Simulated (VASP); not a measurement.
# MnS (Fm-3m) in VASP: further runs, part 2 of 2

VASP 6.6.1. The steps go on from the part before.

## (5) Single point, PBE

The input, INCAR:

```
SYSTEM = MnS
PREC = Accurate
ENCUT = 520
EDIFF = 1E-6
ISMEAR = -1
SIGMA = 0.05
LREAL = .False.
LASPH = .True.
NELM = 60
ALGO = Normal
ISIF = 2
LWAVE = .False.
LCHARG = .False.
GGA = PE
NBANDS = 16
```

The input, KPOINTS:

```
regular mesh
0
Gamma
  9 9 9
  0 0 0
```

The input, POSCAR:

```
MnS
1.0
    0.0000000000      2.6045000000      2.6045000000
    2.6045000000      0.0000000000      2.6045000000
    2.6045000000      2.6045000000      0.0000000000
Mn S
1 1
Direct
    0.0000000000      0.0000000000      0.0000000000
    0.5000000000      0.5000000000      0.5000000000
```

Potentials or basis: VASP PAW PBE potentials, release 64 (Mn_pv, S).

Run with:

```bash
> cat potpaw_PBE.64/Mn_pv/POTCAR potpaw_PBE.64/S/POTCAR > POTCAR
> mpirun -np 1 vasp_std > vasp.out
```

OUTCAR:

```text
SYSTEM = MnS
   PREC = Accurate
   ENCUT = 520
   EDIFF = 1E-6
   ISMEAR = -1
   LREAL = .False.
   LASPH = .True.
   NELM = 60
   ISIF = 2
   GGA = PE

 ion  position               nearest neighbor table
   1  0.000  0.000  0.000-   2 2.60   2 2.60   2 2.60   2 2.60   2 2.60   2 2.60
   2  0.500  0.500  0.500-   1 2.60   1 2.60   1 2.60   1 2.60   1 2.60   1 2.60

  LATTYP: Found a face centered cubic cell.
 ALAT       =     5.2090000000

  Lattice vectors:

 A1 = (   0.0000000000,   2.6045000000,   2.6045000000)
 A2 = (   2.6045000000,   0.0000000000,   2.6045000000)
 A3 = (   2.6045000000,   2.6045000000,   0.0000000000)

Analysis of symmetry for initial positions (statically):
=====================================================================
 Subroutine PRICEL returns:
 Original cell was already a primitive cell.

 Routine SETGRP: Setting up the symmetry group for a
 face centered cubic supercell.

 Subroutine GETGRP returns: Found 48 space group operations
 (whereof 48 operations were pure point group operations)
 out of a pool of 48 trial point group operations.

The static configuration has the point symmetry O_h .

Analysis of symmetry for dynamics (positions and initial velocities):
=====================================================================
 Subroutine PRICEL returns:
 Original cell was already a primitive cell.

 Routine SETGRP: Setting up the symmetry group for a
 face centered cubic supercell.

 Subroutine GETGRP returns: Found 48 space group operations
 (whereof 48 operations were pure point group operations)
 out of a pool of 48 trial point group operations.

The dynamic configuration has the point symmetry O_h .

 Subroutine INISYM returns: Found 48 space group operations
 (whereof 48 operations are pure point group operations),
 and found     1 'primitive' translations

----------------------------------------------------------------------------------------
[... 110 lines left out ...]
   IALGO  =     38    algorithm
   IMIX   =      4    mixing-type and parameters
     AMIX     =   0.40;   BMIX     =  1.00
     AMIX_MAG =   1.60;   BMIX_MAG =  1.00
  volume/ion in A,a.u.               =      17.67       119.23
  Fermi-wavevector in a.u.,A,eV,Ry     =   1.331246  2.515690 24.112464  1.772216
  Thomas-Fermi vector in A             =   2.460272
   LORBIT       =      0    0 simple, 1 ext, 2 COOP (PROOUT), +10 PAW based schemes
   GGA     = PE    functional components
   LHFCALC =     F    Hartree Fock is set to
   AEXX    =    0.0000 exact exchange contribution
   IVDW    =     0    specifies the selected vdW correction
   LEPSILON=     F    determine dielectric tensor
   LRPA    =     F    only Hartree local field effects (RPA)
 non-spin polarized calculation
  energy-cutoff  :      520.00
  volume of cell :       35.33
 maximum number of plane-waves:       963
   NGX = 13   NGY = 13   NGZ = 13

 number of electron      18.9999987 magnetization

 Free energy of the ion-electron system (eV)
  ---------------------------------------------------
  ext. energy  EPLUGINS =         0.00000000
  ---------------------------------------------------
  free energy    TOTEN  =       -11.93250949 eV

  energy without entropy =      -11.85021738  energy(sigma->0) =      -11.89136344

 E-fermi :   6.0420     XC(G=0): -10.7282

 val. band max:        6.0263299509   @ k =  -0.3333   0.1111   0.0000
 cond. band min:       6.0420955664   @ k =  -0.3333   0.2222   0.0000
 fundamental gap:      0.0157656155
 Fermi energy:         6.0420109923

 k-point     1 :       0.0000    0.0000    0.0000
  band No.  band energies     occupation
      1     -41.7476      2.00000
      2     -41.7476      2.00000
      3     -41.7476      2.00000
      4      -8.2347      2.00000
      5       4.3962      2.00000
      6       4.3962      2.00000
[... 433 lines left out ...]
      3     -41.7511      2.00000
      4      -6.9135      2.00000
      5       0.6517      2.00000
      6       2.9448      2.00000
[... 8 lines left out ...]
     15      16.5042      0.00000
     16      18.3656      0.00000

 [... further k-points ...]

------------------------ aborting loop because EDIFF is reached ----------------------------------------

  FORCE on cell =-STRESS in cart. coord.  units (eV):
  Direction    XX          YY          ZZ          XY          YZ          ZX
  --------------------------------------------------------------------------------------
  -------------------------------------------------------------------------------------
  Total       -5.1140382     -5.1140382     -5.1140382      0.0000000     -0.0000000     -0.0000000
  in kB     -231.8843664   -231.8843664   -231.8843664      0.0000000     -0.0000000     -0.0000000
  external PRESSURE =    -231.8843664 kB  Pullay stress =       0.0000000 kB

 VOLUME and BASIS-vectors are now :
 -----------------------------------------------------------------------------
  energy-cutoff  :      520.00
  volume of cell :       35.33
      direct lattice vectors                 reciprocal lattice vectors
     0.000000000  2.604500000  2.604500000    -0.191975427  0.191975427  0.191975427
     2.604500000  0.000000000  2.604500000     0.191975427 -0.191975427  0.191975427
     2.604500000  2.604500000  0.000000000     0.191975427  0.191975427 -0.191975427

 POSITION                                       TOTAL-FORCE (eV/Angst)
 -----------------------------------------------------------------------------------
      0.00000      0.00000      0.00000         0.000000     -0.000000      0.000000
      2.60450      2.60450      2.60450        -0.000000      0.000000     -0.000000
 -----------------------------------------------------------------------------------
    total drift:                               -0.000000      0.000000      0.000000

  FREE ENERGIE OF THE ION-ELECTRON SYSTEM (eV)
  ---------------------------------------------------
  free  energy   TOTEN  =       -11.9325094913 eV

  energy  without entropy=      -11.8502173840  energy(sigma->0) =      -11.89136344
```

OSZICAR:

```text
N       E                     dE             d eps       ncg     rms          rms(c)
DAV:   1     0.140727895307E+03    0.14073E+03   -0.10534E+04  1128   0.121E+03
DAV:   2    -0.741185508371E+01   -0.14814E+03   -0.14304E+03  1296   0.325E+02
DAV:   3    -0.133968643075E+02   -0.59850E+01   -0.59225E+01  1368   0.703E+01
DAV:   4    -0.134687665569E+02   -0.71902E-01   -0.71887E-01  1336   0.810E+00
DAV:   5    -0.134702483153E+02   -0.14818E-02   -0.14817E-02  1360   0.119E+00    0.109E+01
DAV:   6    -0.143898951023E+02   -0.91965E+00   -0.17789E+01  1136   0.476E+01    0.174E+01
DAV:   7    -0.119948231193E+02    0.23951E+01   -0.12770E+01  1120   0.377E+01    0.378E+00
DAV:   8    -0.119292631495E+02    0.65560E-01   -0.45465E-01  1120   0.639E+00    0.886E-01
DAV:   9    -0.119320493237E+02   -0.27862E-02   -0.30202E-02  1120   0.178E+00    0.397E-01
DAV:  10    -0.119324744461E+02   -0.42512E-03   -0.10727E-03  1512   0.372E-01    0.181E-01
DAV:  11    -0.119325799281E+02   -0.10548E-03   -0.53823E-04  1416   0.281E-01    0.762E-02
DAV:  12    -0.119325081953E+02    0.71733E-04   -0.20909E-04  1152   0.194E-01    0.792E-03
DAV:  13    -0.119325094703E+02   -0.12750E-05   -0.86385E-06  1192   0.194E-02    0.623E-03
DAV:  14    -0.119325094913E+02   -0.20951E-07   -0.20106E-07   648   0.572E-03
   1 F= -.11932509E+02 E0= -.11891363E+02  d E =-.822921E-01
```

stdout:

```text
POSCAR found type information on POSCAR MnS
 POSCAR found :  2 types and       2 ions
 scaLAPACK will be used
 LDA part: xc-table for (Slater+PW92), standard interpolation
 POSCAR, INCAR and KPOINTS ok, starting setup
 FFT: planning ... GRIDC
 FFT: planning ... GRID_SOFT
 FFT: planning ... GRID
 WAVECAR not read
 entering main loop
```

Run time: 19 s. Hardware: 1 thread of AMD EPYC 7R13 (Zen 3), shared host; peak memory 0.13 GiB.

What came out:

- Free energy: -11.9325 eV
- Pressure: -23.2 GPa

Caveat: the run has no spin polarisation; semilocal functionals often make such compounds metallic where correlation or magnetic order opens a gap, which also shifts bond lengths. Spin polarisation is off, so any magnetic state and its effect on volume and gap are missing.

## (6) Single point, PBE, collinear spin, ferromagnetic start

The input, INCAR:

```
SYSTEM = MnS
PREC = Accurate
ENCUT = 520
EDIFF = 1E-7
ISMEAR = -1
SIGMA = 0.05
LREAL = .False.
LASPH = .True.
NELM = 150
ALGO = Normal
ISIF = 2
LWAVE = .False.
LCHARG = .True.
ISPIN = 2
MAGMOM = 0.92 0
LORBIT = 11
LMAXMIX = 4
GGA = PE
LELF = .True.
LVHAR = .True.
NBANDS = 20
```

The input, KPOINTS:

```
Automatic mesh
0
Gamma
  9 9 9
  0 0 0
```

POSCAR is that of step 5.

Potentials or basis: VASP PAW PBE potentials, release 64 (Mn_pv, S).

Run with:

```bash
> cat potpaw_PBE.64/Mn_pv/POTCAR potpaw_PBE.64/S/POTCAR > POTCAR
> mpirun -np 1 vasp_std > vasp.out
```

It took 61 s on 1 thread of AMD EPYC 7R13 (Zen 3), shared host; peak memory 0.16 GiB.

It converged, with:

* Free energy: -14.0698 eV
* Pressure: -2.9 GPa
* Net moment: 4.71 μB per cell
* Site moments: Mn +4.26; S +0.11 μB
* Valence electrons inside the program's atomic spheres: Mn 11.30; S 3.73

Levels at points of the mesh, in eV from the Fermi level:
Spin up:
| k point | band 10 | band 11 | band 12 | band 13 | band 14 | band 15 |
| --- | --- | --- | --- | --- | --- | --- |
| (0.00, 0.00, 0.00) | -1.87 | -1.87 | -1.87 | 1.72 | 8.60 | 8.60 |
Spin down:
```tsv
k point	band 3	band 4	band 5	band 6	band 7	band 8	band 9	band 10	band 11	band 12
(0.00, 0.00, 0.00)	-46.16	-14.28	-1.65	-1.65	-1.65	0.32	0.32	0.32	0.36	0.36
```

Caveat: a cell with one magnetic atom can't hold antiferromagnetic order, which such compounds often take; semilocal functionals often make such compounds metallic where correlation or magnetic order opens a gap, which also shifts bond lengths. With open d or f shells a metallic result of PBE can be an artefact of self-interaction; +U or a hybrid may open a gap.

## (7) Overview

```tsv
level	spin	smearing	gap on the mesh (eV)	pressure (GPa)	moment (μB)
RPBE	collinear, ferromagnetic start	fermi-dirac 0.05 eV	none	0.5	4.77
PBE	collinear, ferromagnetic start	gaussian 0.027 eV	none	-2.9	4.72
PBE	collinear, ferromagnetic start	gaussian 0.026 eV	none	-2.9	4.72
PBE	off	fermi-dirac 0.05 eV	none	-23.2	-
PBE	collinear, ferromagnetic start	fermi-dirac 0.05 eV	none	-2.9	4.71
```

Alike in all rows: task single point; potentials or basis VASP PAW PBE potentials, release 64 (Mn_pv, S); cell as given; k mesh 9 × 9 × 9; cutoff (eV) 520.

Every run on the cell as given and a fine mesh finds a metal. The pressure there spans -23.2 GPa (PBE) to 0.5 GPa (RPBE); a positive pressure means that this level wants a larger cell, a negative one a smaller.

Caveats: semilocal functionals often make such compounds metallic where correlation or magnetic order opens a gap, which also shifts bond lengths; a cell with one magnetic atom can't hold antiferromagnetic order, which such compounds often take (some runs); the PAW data sets were made with another functional, which shifts forces and pressure a little (some runs).

Total energies depend on the potentials used, so only differences within one code and one set of settings carry meaning.
